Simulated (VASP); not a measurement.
# Sb (Fd-3m) in VASP: further runs

Runs on Sb. Level: r2SCAN. Tasks: single point, relaxation of cell and atoms.

Program: VASP 6.6.1. These are calculated values, not measurements. Logs are shortened: lines on timing, memory, paths and dates and some standing lists are left out, and cuts for length are marked.

## 1. The cell of the first run

It takes space group Fd-3m (No. 227, cubic). The conventional cell has a = 6.948 Å, b = 6.948 Å, c = 6.948 Å, α = 90.00°, β = 90.00°, γ = 90.00°. Within 4.0 Å of Sb (site symmetry -43m) lie 4 Sb at 3.01 Å.

This isn't the form of Sb at room conditions, which is rhombohedral.

## 2. Single point, r2SCAN

POSCAR reads:

```
Sb
1.0
    0.0000000000      3.4741812670      3.4741812670
    3.4741812670      0.0000000000      3.4741812670
    3.4741812670      3.4741812670      0.0000000000
Sb
2
Direct
    0.0000000000      0.0000000000      0.0000000000
    0.2500000000      0.2500000000      0.2500000000
```

INCAR.step1 reads:

```
SYSTEM = Sb
PREC = Accurate
ENCUT = 550
ISMEAR = -1
SIGMA = 0.1
LREAL = .FALSE.
LASPH = .TRUE.
NELM = 120
NBANDS = 12
GGA = PE
ALGO = Normal
EDIFF = 1E-5
LWAVE = .TRUE.
LCHARG = .FALSE.
GGA_COMPAT = .FALSE.
```

INCAR.step2 reads:

```
SYSTEM = Sb
PREC = Accurate
ENCUT = 550
EDIFF = 1E-6
ISMEAR = -1
SIGMA = 0.1
LREAL = .FALSE.
LASPH = .TRUE.
NELM = 120
ALGO = Normal
ISIF = 2
LWAVE = .FALSE.
LCHARG = .TRUE.
METAGGA = R2SCAN
LMIXTAU = .TRUE.
LELF = .TRUE.
LVHAR = .TRUE.
NBANDS = 12
ISTART = 1
GGA_COMPAT = .FALSE.
```

KPOINTS reads:

```
regular mesh
0
G
  5 5 5
  0 0 0
```

Potentials or basis: VASP PAW PBE potentials, release 64 (Sb).

Launch:

```
$ cat potpaw_PBE.64/Sb/POTCAR > POTCAR
$ cp INCAR.step1 INCAR
$ mpirun -np 1 vasp_std > vasp.out
$ cp INCAR.step2 INCAR
$ mpirun -np 1 vasp_std > vasp.out
```

OUTCAR:

```text
SYSTEM = Sb
   PREC = Accurate
   ENCUT = 550
   EDIFF = 1E-6
   ISMEAR = -1
   LREAL = .FALSE.
   LASPH = .TRUE.
   NELM = 120
   ISIF = 2
   METAGGA = R2SCAN
   ISTART = 1

 ion  position               nearest neighbor table
   1  0.000  0.000  0.000-   2 3.01   2 3.01   2 3.01   2 3.01
   2  0.250  0.250  0.250-   1 3.01   1 3.01   1 3.01   1 3.01

  LATTYP: Found a face centered cubic cell.
 ALAT       =     6.9483625340

  Lattice vectors:

 A1 = (   0.0000000000,   3.4741812670,   3.4741812670)
 A2 = (   3.4741812670,   0.0000000000,   3.4741812670)
 A3 = (   3.4741812670,   3.4741812670,   0.0000000000)

Analysis of symmetry for initial positions (statically):
=====================================================================
 Subroutine PRICEL returns:
 Original cell was already a primitive cell.

 Routine SETGRP: Setting up the symmetry group for a
 face centered cubic supercell.

 Subroutine GETGRP returns: Found 48 space group operations
 (whereof 24 operations were pure point group operations)
 out of a pool of 48 trial point group operations.

The static configuration has the point symmetry T_d .
 The point group associated with its full space group is O_h .

Analysis of symmetry for dynamics (positions and initial velocities):
=====================================================================
 Subroutine PRICEL returns:
 Original cell was already a primitive cell.

 Routine SETGRP: Setting up the symmetry group for a
 face centered cubic supercell.

 Subroutine GETGRP returns: Found 48 space group operations
 (whereof 24 operations were pure point group operations)
 out of a pool of 48 trial point group operations.

The dynamic configuration has the point symmetry T_d .
 The point group associated with its full space group is O_h .

 Subroutine INISYM returns: Found 48 space group operations
 (whereof 24 operations are pure point group operations),
 and found     1 'primitive' translations

----------------------------------------------------------------------------------------

                                     Primitive cell

  volume of cell :      83.8663

  direct lattice vectors                    reciprocal lattice vectors
     0.000000000  3.474181267  3.474181267    -0.143918800  0.143918800  0.143918800
     3.474181267  0.000000000  3.474181267     0.143918800 -0.143918800  0.143918800
     3.474181267  3.474181267  0.000000000     0.143918800  0.143918800 -0.143918800

  length of vectors
     4.913234266  4.913234266  4.913234266     0.249274674  0.249274674  0.249274674

  position of ions in fractional coordinates (direct lattice)
     0.000000000  0.000000000  0.000000000
     0.250000000  0.250000000  0.250000000

  ion indices of the primitive-cell ions
   primitive index   ion index
                 1           1
                 2           2

----------------------------------------------------------------------------------------

 KPOINTS: regular mesh

Automatic generation of k-mesh.
 Grid dimensions read from file:
 generate k-points for:    5    5    5

 Generating k-lattice:

  Cartesian coordinates                     Fractional coordinates (reciprocal lattice)
    -0.028783760  0.028783760  0.028783760     0.200000000  0.000000000  0.000000000
     0.028783760 -0.028783760  0.028783760     0.000000000  0.200000000  0.000000000
     0.028783760  0.028783760 -0.028783760     0.000000000  0.000000000  0.200000000

  Length of vectors
     0.049854935  0.049854935  0.049854935

  Shift w.r.t. Gamma in fractional coordinates (k-lattice)
     0.000000000  0.000000000  0.000000000

 Subroutine IBZKPT returns following result:
 ===========================================

 Found     10 irreducible k-points:

 Following reciprocal coordinates:
            Coordinates               Weight
  0.000000  0.000000  0.000000      1.000000
  0.200000  0.000000  0.000000      8.000000
  0.400000  0.000000  0.000000      8.000000
  0.200000  0.200000  0.000000      6.000000
  0.400000  0.200000  0.000000     24.000000
 -0.400000  0.200000  0.000000     24.000000
 -0.200000  0.200000  0.000000     12.000000
  0.400000  0.400000  0.000000      6.000000
 -0.400000  0.400000  0.000000     12.000000
 -0.400000  0.400000  0.200000     24.000000
   k-points           NKPTS =     10   k-points in BZ     NKDIM =     10   number of bands    NBANDS=     12
   number of dos      NEDOS =    301   number of ions     NIONS =      2
   total plane-waves  NPLWV =  64000
   dimension x,y,z NGX =    40 NGY =   40 NGZ =   40
   dimension x,y,z NGXF=    80 NGYF=   80 NGZF=   80
   ions per type =               2
   NGX,Y,Z   is equivalent  to a cutoff of  13.53, 13.53, 13.53 a.u.
   NGXF,Y,Z  is equivalent  to a cutoff of  27.07, 27.07, 27.07 a.u.
 SYSTEM =  Sb
   PREC   = accura    normal or accurate (medium, high low for compatibility)
   ISTART =      1    job   : 0-new  1-cont  2-samecut
   ICHARG =      0    charge: 1-file 2-atom 10-const
   ISPIN  =      1    spin polarized calculation?
   LNONCOLLINEAR =      F non collinear calculations
   LSORBIT =      F    spin-orbit coupling
   LASPH  =      T    aspherical Exc in radial PAW
   ENCUT  =  550.0 eV  40.42 Ry    6.36 a.u.   9.40  9.40  9.40*2*pi/ulx,y,z
   NELM   =    120;   NELMIN=  2; NELMDL=  0     # of ELM steps
   EDIFF  = 0.1E-05   stopping-criterion for ELM
   LREAL  =      F    real-space projection
   EDIFFG = 0.1E-04   stopping-criterion for IOM
   NSW    =      0    number of steps for IOM
   IBRION =     -1    ionic relax: 0-MD 1-quasi-New 2-CG
   NFREE  =      0    steps in history (QN), initial steepest desc. (CG)
   ISIF   =      2    stress and relaxation
   ISYM   =      2    0-nonsym 1-usesym 2-fastsym
   POTIM  = 0.5000    time-step for ionic-motion
   TEBEG  =    0.0;   TEEND  =   0.0 temperature during run
   PSTRESS=    0.0 pullay stress
   NELECT =      10.0000    total number of electrons
   NUPDOWN=      -1.0000    fix difference up-down
   EMIN   =  10.00;   EMAX   =-10.00  energy-range for DOS
   EFERMI =   0.00;   METHOD = LEGACY
   ISMEAR =    -1;   SIGMA  =   0.10  broadening in eV -4-tet -1-fermi 0-gaus
   EFERMI_NEDOS =   21; number of points for ismear=-14 and -15
   IALGO  =     38    algorithm
   IMIX   =      4    mixing-type and parameters
     AMIX     =   0.40;   BMIX     =  1.00
     AMIX_MAG =   1.60;   BMIX_MAG =  1.00
  volume/ion in A,a.u.               =      41.93       282.98
  Fermi-wavevector in a.u.,A,eV,Ry     =   0.805772  1.522689  8.833842  0.649269
  Thomas-Fermi vector in A             =   1.914080
   LORBIT       =      0    0 simple, 1 ext, 2 COOP (PROOUT), +10 PAW based schemes
   METAGGA = R2SCAN    functional components
   LHFCALC =     F    Hartree Fock is set to
   AEXX    =    0.0000 exact exchange contribution
   IVDW    =     0    specifies the selected vdW correction
   LEPSILON=     F    determine dielectric tensor
   LRPA    =     F    only Hartree local field effects (RPA)
 non-spin polarized calculation
  energy-cutoff  :      550.00
  volume of cell :       83.87
 maximum number of plane-waves:      2481
 NGX is ok and might be reduce to    40

 number of electron       9.9999999 magnetization

 Free energy of the ion-electron system (eV)
  ---------------------------------------------------
  ext. energy  EPLUGINS =         0.00000000
  ---------------------------------------------------
  free energy    TOTEN  =       -50.67900048 eV

  energy without entropy =      -50.64500297  energy(sigma->0) =      -50.66200172

 E-fermi :   4.1468     XC(G=0):  -8.3645

 val. band max:        3.8494079489   @ k =   0.2000   0.2000   0.0000
 cond. band min:       4.1504951643   @ k =  -0.4000   0.4000   0.2000
 fundamental gap:      0.3010872154
 Fermi energy:         4.1468479987

 k-point     1 :       0.0000    0.0000    0.0000
  band No.  band energies     occupation
      1      -8.1678      2.00000
      2      -1.3983      2.00000
      3       1.9769      2.00000
      4       1.9769      2.00000
      5       1.9769      2.00000
      6       4.4423      0.09905
      7       4.4423      0.09905
      8       4.4423      0.09905
      9       8.2224      0.00000
     10      10.6196      0.00000
     11      10.6196      0.00000
     12      11.8965      0.00000

 k-point     2 :       0.2000    0.0000    0.0000
  band No.  band energies     occupation
      1      -7.8798      2.00000
      2      -2.5490      2.00000
      3       1.6152      2.00000
      4       1.6152      2.00000
      5       2.0046      2.00000
      6       4.9765      0.00050
      7       4.9765      0.00050
      8       5.3502      0.00001
      9       9.2877      0.00000
     10       9.9847      0.00000
     11       9.9847      0.00000
     12      11.2906      0.00000

 k-point     3 :       0.4000    0.0000    0.0000
  band No.  band energies     occupation
      1      -7.2007      2.00000
      2      -4.1599      2.00000
      3       1.2092      2.00000
      4       1.2092      2.00000
      5       1.7090      2.00000
      6       5.5104      0.00000
      7       5.5104      0.00000
      8       7.6032      0.00000
      9       9.6177      0.00000
     10      10.6803      0.00000
     11      10.6803      0.00000
     12      11.4428      0.00000
[... 76 lines left out ...]
 k-point     9 :      -0.4000    0.4000    0.0000
  band No.  band energies     occupation
      1      -6.0605      2.00000
      2      -5.5727      2.00000
      3      -0.1589      2.00000
      4       0.4176      2.00000
      5       3.5033      1.99680
      6       4.7009      0.00781
      7       7.5048      0.00000
      8       7.6975      0.00000
      9       9.2940      0.00000
     10      11.2079      0.00000
     11      11.4709      0.00000
     12      13.9785      0.00000

 k-point    10 :      -0.4000    0.4000    0.2000
  band No.  band energies     occupation
      1      -6.4653      2.00000
      2      -5.0995      2.00000
      3      -0.1306      2.00000
      4       0.3582      2.00000
      5       4.1505      0.98177
      6       4.8606      0.00159
      7       6.4817      0.00000
      8       7.2759      0.00000
      9       9.6345      0.00000
     10      10.3468      0.00000
     11      12.1364      0.00000
     12      13.2489      0.00000

------------------------ aborting loop because EDIFF is reached ----------------------------------------

  FORCE on cell =-STRESS in cart. coord.  units (eV):
  Direction    XX          YY          ZZ          XY          YZ          ZX
  --------------------------------------------------------------------------------------
  -------------------------------------------------------------------------------------
  Total       -0.1554533     -0.1554533     -0.1554533     -0.0000000      0.0000000     -0.0000000
  in kB       -2.9697717     -2.9697717     -2.9697717     -0.0000000      0.0000000     -0.0000000
  external PRESSURE =      -2.9697717 kB  Pullay stress =       0.0000000 kB

 VOLUME and BASIS-vectors are now :
 -----------------------------------------------------------------------------
  energy-cutoff  :      550.00
  volume of cell :       83.87
      direct lattice vectors                 reciprocal lattice vectors
     0.000000000  3.474181267  3.474181267    -0.143918800  0.143918800  0.143918800
     3.474181267  0.000000000  3.474181267     0.143918800 -0.143918800  0.143918800
     3.474181267  3.474181267  0.000000000     0.143918800  0.143918800 -0.143918800

 POSITION                                       TOTAL-FORCE (eV/Angst)
 -----------------------------------------------------------------------------------
      0.00000      0.00000      0.00000        -0.000000     -0.000000     -0.000000
      1.73709      1.73709      1.73709         0.000000      0.000000      0.000000
 -----------------------------------------------------------------------------------
    total drift:                               -0.000000     -0.000000      0.000000

  FREE ENERGIE OF THE ION-ELECTRON SYSTEM (eV)
  ---------------------------------------------------
  free  energy   TOTEN  =       -50.6790004811 eV

  energy  without entropy=      -50.6450029658  energy(sigma->0) =      -50.66200172
```

Wall time 42 s (1 thread of Intel Xeon 8481C, shared host); peak memory 0.24 GiB.

What came out:

```
Free energy            : -50.6790 eV
Pressure               : -0.3 GPa
Band gap on the k mesh : zero (bands 5 and 6 overlap by 0.50 eV)
```

Caveat: the PAW data sets were made with another functional, which shifts forces and pressure a little; spin-orbit coupling is left out, which moves the levels of the heavy elements.

## 3. Relaxation of cell and atoms, r2SCAN

This run uses another cell than the first one, of 39.30 Å³/atom.

POSCAR reads:

```
Sb
1.0
    0.0000000000      3.4000000000      3.4000000000
    3.4000000000      0.0000000000      3.4000000000
    3.4000000000      3.4000000000      0.0000000000
Sb
2
Direct
    0.0000000000      0.0000000000      0.0000000000
    0.2500000000      0.2500000000      0.2500000000
```

INCAR.step1 reads:

```
  ALGO = Normal
  EDIFF = 1E-5
  EDIFFG = -0.005
  ENCUT = 550
  GGA = PE
  GGA_COMPAT = F
  IBRION = 2
  ISIF = 3
  ISMEAR = -1
  LASPH = T
  LCHARG = F
  LREAL = F
  LWAVE = T
  NELM = 120
  NELMIN = 4
  NSW = 100
  PREC = Accurate
  SIGMA = 0.1
```

INCAR.step2 reads:

```
  ALGO = Normal
  EDIFF = 1E-7
  EDIFFG = -0.03
  ENCUT = 550
  GGA_COMPAT = F
  IBRION = 2
  ISIF = 3
  ISMEAR = -1
  ISTART = 1
  LASPH = T
  LCHARG = F
  LMIXTAU = T
  LREAL = F
  LWAVE = F
  METAGGA = R2SCAN
  NELM = 120
  NELMIN = 4
  NSW = 60
  PREC = Accurate
  SIGMA = 0.1
```

KPOINTS reads:

```
k-points
0
Gamma
  5 5 5
```

Potentials or basis: VASP PAW PBE potentials, release 64 (Sb).

Launch:

```
$ cat potpaw_PBE.64/Sb/POTCAR > POTCAR
$ cp INCAR.step1 INCAR
$ mpirun -np 1 vasp_std > vasp.out
$ cp INCAR.step2 INCAR
$ mpirun -np 1 vasp_std > vasp.out
```

It took 2.4 min on 1 thread of Intel Xeon (Emerald Rapids), shared host; peak memory 0.25 GiB.

The run converged. Its results:

```yaml
Free_energy: -50.6795 eV
Relaxed_volume: 41.57 Å³/atom
Relaxed_cell: a = 4.899 Å, b = 4.899 Å, c = 4.899 Å, α = 60.00°, β = 60.00°, γ = 60.00°
Space_group_after_relaxing_to_0.1_Å: Fd-3m (No. 227)
Energy_gained_by_relaxing: 14.8 meV/atom
Ionic_steps: 3
Pressure_after_relaxing: 0.0 GPa
Band_gap_on_the_k_mesh: zero (bands 5 and 6 overlap by 0.51 eV)
```

The path:
| step | energy change (eV) | largest force (eV/Å) | pressure (GPa) | volume (Å³) |
| --- | --- | --- | --- | --- |
| 1 | 0.0000 | 0.0000 | 2.19 | 78.61 |
| 2 | -0.0258 | 0.0000 | -0.69 | 84.89 |
| 3 | -0.0296 | 0.0000 | 0.01 | 83.14 |

Final structure:
```
Sb
1.0
     0.00000    3.46407    3.46407
     3.46407    0.00000    3.46407
     3.46407    3.46407    0.00000
Sb
2
Direct
  0.00000 0.00000 0.00000
  0.25000 0.25000 0.25000
```

Levels at points of the mesh, in eV from the Fermi level:
```
           k point  band 1  band 2  band 3  band 4  band 5  band 6  band 7  band 8  band 9
(0.00, 0.00, 0.00)  -12.38   -5.51   -2.20   -2.20   -2.20    0.28    0.28    0.28    4.07
```

Caveat: the PAW data sets were made with another functional, which shifts forces and pressure a little; spin-orbit coupling is left out, which moves the levels of the heavy elements.

The gap in the log of VASP goes by the Fermi energy; the results here count the filled bands.